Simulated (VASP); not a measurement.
AlCu:

```
Al Cu
1.0
     2.99751    0.00000    0.00000
     0.00000    2.99751    0.00000
     0.00000    0.00000    2.99751
Al Cu
1 1
Direct
  0.00000 0.00000 0.00000
  0.50000 0.50000 0.50000
```

* Program: VASP 6.6.1
* Task: relaxation of cell and atoms
* Functional: r2SCAN
* Potentials or basis: VASP PAW PBE potentials, release 64 (Al, Cu)
* Cutoff: 600 eV
* k mesh: 14 × 14 × 14
* Occupations: gaussian, width 0.1 eV
* Spin: no spin polarisation

At the start: pressure -5.0 GPa; volume 13.47 Å³/atom.

Task: Where does the relaxation end?

Result: Over 3 steps the energy falls by 8.7 meV/atom and the volume is 12.92 Å³/atom (-4.0 %); space group Pm-3m (No. 221, to 0.1 Å) before and after.

Step by step:
```
step  energy change (eV)  largest force (eV/Å)  pressure (GPa)  volume (Å³)
   1              0.0000                0.0000           -4.96        26.93
   2             -0.0133                0.0000            2.72        25.34
   3             -0.0175                0.0000            0.01        25.84
```

Final structure:
```
Al Cu
1.0
     2.95658    0.00000    0.00000
     0.00000    2.95658    0.00000
     0.00000    0.00000    2.95658
Al Cu
1 1
Cartesian
  0.0000 0.0000 0.0000
  1.4783 1.4783 1.4783
```

Caveat: the PAW data sets were made with another functional, which shifts forces and pressure a little.

Run time: the r2SCAN cell relaxation behind this (2 atoms in its input) took 2.5 min of wall time on one MPI rank of Intel Xeon Platinum 8488C (Sapphire Rapids). Launch command: `mpirun -np 1 vasp_std > vasp.out`. The host was shared with other jobs.
